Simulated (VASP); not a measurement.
Set up this calculation in VASP 6.6.1, as the native input.

```yaml
Task: single point
Functional: PBEsol
Potentials_or_basis: VASP PAW PBE potentials, release 64 (Te)
Cutoff: 520 eV
k_mesh: 15 × 15 × 15
Occupations: fermi-dirac, width 0.05 eV
Spin: no spin polarisation
Dipole_correction: no
Further_INCAR_settings: ALGO = Normal; EDIFF = 1e-07; NBANDS = 9
```

The structure of Te lies in POSCAR:

```
Te
1.0
    2.9349365923      0.0000000000      0.0000000000
    0.0000000000      2.9349365923      0.0000000000
    0.0000000000      0.0000000000      2.9349365923
Te
1
Direct
    0.0000000000      0.0000000000      0.0000000000
```

This isn't the form of Te at room conditions, which is trigonal, of chains.

The input as run:

INCAR

```
ALGO     = Normal         # electronic algorithm
EDIFF    = 1E-7           # SCF threshold, eV
ENCUT    = 520            # plane-wave cutoff, eV
GGA      = PS             # functional
ISIF     = 2              # what is computed and relaxed
ISMEAR   = -1             # smearing method
LASPH    = T              # aspherical terms in the spheres
LCHARG   = T              # write CHGCAR
LELF     = T              # ELF
LREAL    = F              # projectors in reciprocal space
LVHAR    = T            
LWAVE    = F              # write WAVECAR
NBANDS   = 9              # bands
NELM     = 80             # most SCF steps
PREC     = Accurate       # precision mode
SIGMA    = 0.05           # smearing width, eV
```

KPOINTS

```
k-points
0
Gamma
  15 15 15
```

Potentials or basis: VASP PAW PBE potentials, release 64 (Te).

Run with:

```console
$ cat potpaw_PBE.64/Te/POTCAR > POTCAR
$ mpirun -np 1 vasp_std > vasp.out
```

It gave:

```
Pressure               : 20.3 GPa
Band gap on the k mesh : zero (bands 3 and 4 overlap by 7.38 eV)
```

Caveat: the cell stands under pressure; the PAW data sets were made with another functional, which shifts forces and pressure a little; spin-orbit coupling is left out, which moves the levels of the heavy elements.

It took 13 s on 1 thread of AMD EPYC 9R45 96-Core Processor (Zen 5), with other jobs on the host, peak memory 0.12 GiB.
